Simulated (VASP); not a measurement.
# TiO2 (I4_1/amd) in VASP: a series of runs, part 2 of 2

VASP 6.6.1.

### 5 Single point, PBE+U

INCAR reads:

```
SYSTEM = TiO2
PREC = Accurate ; ENCUT = 600
EDIFF = 1E-6 ; ISMEAR = 0
SIGMA = 0.05 ; LREAL = .False.
LASPH = .True. ; NELM = 200
ALGO = Normal ; ISIF = 2
LWAVE = .False. ; LCHARG = .False.
LMAXMIX = 4 ; LDAU = .True.
LDAUTYPE = 2 ; LDAUL = 2 -1
LDAUU = 4 0 ; LDAUJ = 0 0
LDAUPRINT = 1 ; GGA = PE
NBANDS = 33 ; GGA_COMPAT = .False.
```

KPOINTS reads:

```
Automatic mesh
0
Gamma
  8 8 8
  0 0 0
```

POSCAR reads:

```
TiO2
1.0
   -1.7963055501      1.7963055501      5.5205858472
    1.7963055501     -1.7963055501      5.5205858472
    1.7963055501      1.7963055501     -5.5205858472
Ti O
2 4
Direct
    0.0000000000      0.0000000000      0.0000000000
    0.7500000000      0.2500000000      0.5000000000
    0.2154957172      0.2154957172      0.0000000000
    0.9654957172      0.4654957172      0.5000000000
    0.5345042828      0.0345042828      0.5000000000
    0.7845042828      0.7845042828      0.0000000000
```

Potentials or basis: VASP PAW PBE potentials, release 64 (Ti_sv, O).

Command:

```sh
> cat potpaw_PBE.64/Ti_sv/POTCAR potpaw_PBE.64/O/POTCAR > POTCAR
> mpirun -np 1 vasp_std > vasp.out
```

OUTCAR:

```text
SYSTEM = TiO2
   PREC = Accurate
   ENCUT = 600
   EDIFF = 1E-6
   ISMEAR = 0
   LREAL = .False.
   LASPH = .True.
   NELM = 200
   ISIF = 2
   GGA = PE

 ion  position               nearest neighbor table
   1  0.000  0.000  0.000-   5 1.84   4 1.84   5 1.84   4 1.84   3 2.38   6 2.38
   2  0.750  0.250  0.500-   6 1.84   3 1.84   6 1.84   3 1.84   4 2.38   5 2.38
   3  0.215  0.215  0.000-   2 1.84   2 1.84   1 2.38
   4  0.965  0.465  0.500-   1 1.84   1 1.84   2 2.38
   5  0.535  0.035  0.500-   1 1.84   1 1.84   2 2.38
   6  0.785  0.785  0.000-   2 1.84   2 1.84   1 2.38

  LATTYP: Found a body centered tetragonal cell.
 ALAT       =     3.5926111002
 C/A-ratio  =     3.0733000000

  Lattice vectors:

 A1 = (  -1.7963055501,   1.7963055501,   5.5205858472)
 A2 = (   1.7963055501,  -1.7963055501,   5.5205858472)
 A3 = (   1.7963055501,   1.7963055501,  -5.5205858472)

Analysis of symmetry for initial positions (statically):
=====================================================================
 Subroutine PRICEL returns:
 Original cell was already a primitive cell.

 Routine SETGRP: Setting up the symmetry group for a
 body centered tetragonal supercell.

 Subroutine GETGRP returns: Found 16 space group operations
 (whereof  8 operations were pure point group operations)
 out of a pool of 16 trial point group operations.

The static configuration has the point symmetry D_2d.
 The point group associated with its full space group is D_4h.

Analysis of symmetry for dynamics (positions and initial velocities):
=====================================================================
 Subroutine PRICEL returns:
 Original cell was already a primitive cell.

 Routine SETGRP: Setting up the symmetry group for a
 body centered tetragonal supercell.

 Subroutine GETGRP returns: Found 16 space group operations
 (whereof  8 operations were pure point group operations)
 out of a pool of 16 trial point group operations.

The dynamic configuration has the point symmetry D_2d.
 The point group associated with its full space group is D_4h.

 Subroutine INISYM returns: Found 16 space group operations
 (whereof  8 operations are pure point group operations),
 and found     1 'primitive' translations

----------------------------------------------------------------------------------------

                                     Primitive cell

  volume of cell :      71.2534

  direct lattice vectors                    reciprocal lattice vectors
    -1.796305550  1.796305550  5.520585847     0.000000000  0.278349082  0.090570098
     1.796305550 -1.796305550  5.520585847     0.278349082  0.000000000  0.090570098
     1.796305550  1.796305550 -5.520585847     0.278349082  0.278349082  0.000000000
[... 161 lines left out ...]
  o =  0.1434  v =  0.0000  0.0000  0.0000  0.0000  0.0000  1.0000  0.0000  0.0000  0.0000  0.0000      0.0000  0.0000  0.0000  0.0000  0.0000  0.0000  0.0000  0.0000  0.0000  0.0000
  o =  0.1434  v =  1.0000  0.0000  0.0000  0.0000  0.0000  0.0000  0.0000  0.0000  0.0000  0.0000      0.0000  0.0000  0.0000  0.0000  0.0000  0.0000  0.0000  0.0000  0.0000  0.0000
  o =  0.1626  v =  0.0000 -0.0000 -1.0000 -0.0000  0.0000  0.0000  0.0000  0.0000  0.0000  0.0000      0.0000  0.0000  0.0000  0.0000  0.0000  0.0000  0.0000  0.0000  0.0000  0.0000
  o =  0.1626  v =  0.0000  0.0000  0.0000  0.0000  0.0000  0.0000 -0.0000 -1.0000 -0.0000  0.0000      0.0000  0.0000  0.0000  0.0000  0.0000  0.0000  0.0000  0.0000  0.0000  0.0000
  o =  0.3135  v =  0.0000 -0.0000 -0.0000  0.0000 -1.0000  0.0000  0.0000  0.0000  0.0000  0.0000      0.0000  0.0000  0.0000  0.0000  0.0000  0.0000  0.0000  0.0000  0.0000  0.0000
  o =  0.3135  v =  0.0000  0.0000  0.0000  0.0000  0.0000  0.0000 -0.0000 -0.0000  0.0000 -1.0000      0.0000  0.0000  0.0000  0.0000  0.0000  0.0000  0.0000  0.0000  0.0000  0.0000

atom =   2  type =  1  l = 2

 onsite density matrix

spin component  1

  0.1434  0.0000  0.0000  0.0000 -0.0000
  0.0000  0.1207 -0.0000  0.0000 -0.0000
  0.0000 -0.0000  0.1626 -0.0000  0.0000
  0.0000  0.0000 -0.0000  0.1207 -0.0000
 -0.0000 -0.0000  0.0000 -0.0000  0.3135

spin component  2

  0.1434  0.0000  0.0000  0.0000 -0.0000
  0.0000  0.1207 -0.0000  0.0000 -0.0000
  0.0000 -0.0000  0.1626 -0.0000  0.0000
  0.0000  0.0000 -0.0000  0.1207 -0.0000
 -0.0000 -0.0000  0.0000 -0.0000  0.3135

 occupancies and eigenvectors

  o =  0.1207  v =  0.0000  0.8634  0.0000 -0.5045  0.0000  0.0000  0.0000  0.0000  0.0000  0.0000      0.0000  0.0000  0.0000  0.0000  0.0000  0.0000  0.0000  0.0000  0.0000  0.0000
  o =  0.1207  v =  0.0000  0.0000  0.0000  0.0000  0.0000  0.0000  0.8634  0.0000 -0.5045  0.0000      0.0000  0.0000  0.0000  0.0000  0.0000  0.0000  0.0000  0.0000  0.0000  0.0000
  o =  0.1207  v =  0.0000 -0.5045  0.0000 -0.8634  0.0000  0.0000  0.0000  0.0000  0.0000  0.0000      0.0000  0.0000  0.0000  0.0000  0.0000  0.0000  0.0000  0.0000  0.0000  0.0000
  o =  0.1207  v =  0.0000  0.0000  0.0000  0.0000  0.0000  0.0000 -0.5045  0.0000 -0.8634  0.0000      0.0000  0.0000  0.0000  0.0000  0.0000  0.0000  0.0000  0.0000  0.0000  0.0000
  o =  0.1434  v =  0.0000  0.0000  0.0000  0.0000  0.0000  1.0000  0.0000  0.0000  0.0000  0.0000      0.0000  0.0000  0.0000  0.0000  0.0000  0.0000  0.0000  0.0000  0.0000  0.0000
  o =  0.1434  v =  1.0000  0.0000  0.0000  0.0000  0.0000  0.0000  0.0000  0.0000  0.0000  0.0000      0.0000  0.0000  0.0000  0.0000  0.0000  0.0000  0.0000  0.0000  0.0000  0.0000
  o =  0.1626  v =  0.0000  0.0000 -1.0000 -0.0000  0.0000  0.0000  0.0000  0.0000  0.0000  0.0000      0.0000  0.0000  0.0000  0.0000  0.0000  0.0000  0.0000  0.0000  0.0000  0.0000
  o =  0.1626  v =  0.0000  0.0000  0.0000  0.0000  0.0000  0.0000  0.0000 -1.0000 -0.0000  0.0000      0.0000  0.0000  0.0000  0.0000  0.0000  0.0000  0.0000  0.0000  0.0000  0.0000
  o =  0.3135  v =  0.0000  0.0000  0.0000  0.0000  1.0000  0.0000  0.0000  0.0000  0.0000  0.0000      0.0000  0.0000  0.0000  0.0000  0.0000  0.0000  0.0000  0.0000  0.0000  0.0000
  o =  0.3135  v =  0.0000  0.0000  0.0000  0.0000  0.0000  0.0000  0.0000  0.0000  0.0000  1.0000      0.0000  0.0000  0.0000  0.0000  0.0000  0.0000  0.0000  0.0000  0.0000  0.0000

 number of electron      48.0000000 magnetization

 Free energy of the ion-electron system (eV)
  ---------------------------------------------------
  ext. energy  EPLUGINS =         0.00000000
  ---------------------------------------------------
  free energy    TOTEN  =       -46.65497966 eV

  energy without entropy =      -46.65497966  energy(sigma->0) =      -46.65497966

 E-fermi :   4.0126     XC(G=0): -10.5098

 val. band max:        3.6850015967   @ k =   0.5000   0.5000   0.0000
 cond. band min:       6.2722734319   @ k =   0.0000   0.0000   0.0000
 fundamental gap:      2.5872718352
 Fermi energy:         4.0125706066

 k-point     1 :       0.0000    0.0000    0.0000
  band No.  band energies     occupation
      1     -53.9856      2.00000
      2     -53.9663      2.00000
      3     -30.3661      2.00000
      4     -30.1973      2.00000
      5     -30.1581      2.00000
      6     -30.1581      2.00000
[... 853 lines left out ...]
     32       8.8396      0.00000
     33      11.1161      0.00000

 [... further k-points ...]

------------------------ aborting loop because EDIFF is reached ----------------------------------------

  FORCE on cell =-STRESS in cart. coord.  units (eV):
  Direction    XX          YY          ZZ          XY          YZ          ZX
  --------------------------------------------------------------------------------------
  -------------------------------------------------------------------------------------
  Total       14.3296444     14.3296444     -5.4427623      0.0000000      0.0000000      0.0000000
  in kB      322.2110372    322.2110372   -122.3839217      0.0000000      0.0000000      0.0000000
  external PRESSURE =     174.0127176 kB  Pullay stress =       0.0000000 kB

 VOLUME and BASIS-vectors are now :
 -----------------------------------------------------------------------------
  energy-cutoff  :      600.00
  volume of cell :       71.25
      direct lattice vectors                 reciprocal lattice vectors
    -1.796305550  1.796305550  5.520585847     0.000000000  0.278349082  0.090570098
     1.796305550 -1.796305550  5.520585847     0.278349082  0.000000000  0.090570098
     1.796305550  1.796305550 -5.520585847     0.278349082  0.278349082  0.000000000

 POSITION                                       TOTAL-FORCE (eV/Angst)
 -----------------------------------------------------------------------------------
      0.00000      0.00000      0.00000        -0.000000     -0.000000      0.000000
     -0.00000      1.79631      2.76029        -0.000000     -0.000000      0.000000
      0.00000      0.00000      2.37933        -0.000000     -0.000000     -2.213403
      0.00000      1.79631      5.13962        -0.000000     -0.000000     -2.213403
      0.00000      1.79631      0.38097         0.000000      0.000000      2.213403
      0.00000      0.00000      8.66185         0.000000      0.000000      2.213403
 -----------------------------------------------------------------------------------
    total drift:                               -0.000000     -0.000000      0.000000

  FREE ENERGIE OF THE ION-ELECTRON SYSTEM (eV)
  ---------------------------------------------------
  free  energy   TOTEN  =       -46.6549796578 eV

  energy  without entropy=      -46.6549796578  energy(sigma->0) =      -46.65497966
```

Run time: 8.1 min. Hardware: 1 thread of Oxide Virtual Turin-like, shared host; peak memory 0.39 GiB.

Results:

```yaml
Free_energy: -46.6550 eV
Pressure: 17.4 GPa
Largest_force: 2.213 eV/Å
Band_gap_on_the_k_mesh: 2.59 eV (least direct gap 2.85 eV)
```

Forces on the atoms (eV/Å):
```
Ti   0.000  0.000  0.000
Ti   0.000  0.000  0.000
O    0.000  0.000 -2.213
O    0.000  0.000 -2.213
O    0.000  0.000  2.213
O    0.000  0.000  2.213
```

Levels at points of the mesh, in eV from the valence-band top:
```csv
k point,band 21,band 22,band 23,band 24,band 25,band 26,band 27,band 28
"(0.00, 0.00, 0.00)",-1.48,-1.48,-0.89,-0.89,2.59,2.90,4.00,4.12
"(0.50, 0.00, 0.00)",-1.91,-1.79,-1.34,-1.23,3.50,3.68,3.78,3.78
"(0.50, 0.50, 0.00)",-2.76,-2.76,0.00,0.00,3.27,3.27,4.00,4.00
"(0.50, 0.50, 0.50)",-1.70,-1.70,-0.72,-0.72,2.74,2.74,4.15,4.15
```

Eigenvalues of the final occupation matrices:
```csv
site,spin,trace,eigenvalues
site 1 d,1,0.86,0.12 0.12 0.14 0.16 0.31
site 1 d,2,0.86,0.12 0.12 0.14 0.16 0.31
site 2 d,1,0.86,0.12 0.12 0.14 0.16 0.31
site 2 d,2,0.86,0.12 0.12 0.14 0.16 0.31
```

Caveat: the stress differs along the axes, from -12 to 32 GPa; forces of over 1 eV/Å act on the atoms, so gaps and moduli don't describe the material at rest. A k mesh can miss the band edges.

### 6 The runs side by side

```csv
cell,gap on the mesh (eV),pressure (GPa),largest force (eV/Å)
"a = 5.911 Å, angles 143.9, 143.9, 52.0°, 6 atoms, atomic positions A",2.94,7.3,0.42
"a = 5.911 Å, angles 143.9, 143.9, 52.0°, 6 atoms, atomic positions B",2.64,8.7,1.49
"a = 6.077 Å, angles 145.6, 145.6, 49.4°, 6 atoms, atomic positions C",2.92,12.2,1.41
"a = 6.077 Å, angles 145.6, 145.6, 49.4°, 6 atoms, atomic positions D",2.59,17.4,2.21
```

Alike in all rows: task single point; level PBE+U; potentials or basis VASP PAW PBE potentials, release 64 (Ti_sv, O); no spin polarisation; Ti d U = 4.0 eV; k mesh 8 × 8 × 8; cutoff (eV) 600; smearing gaussian 0.05 eV.

Caveats: forces of over 1 eV/Å act on the atoms, so gaps and moduli don't describe the material at rest (at least some runs); the stress differs along the axes, from -5 to 14 GPa (at least some runs); the stress differs along the axes, from -12 to 19 GPa (at least some runs); the stress differs along the axes, from -9 to 23 GPa (at least some runs); the stress differs along the axes, from -12 to 32 GPa (at least some runs).

Absolute energies hang on the potentials; compare differences alone.
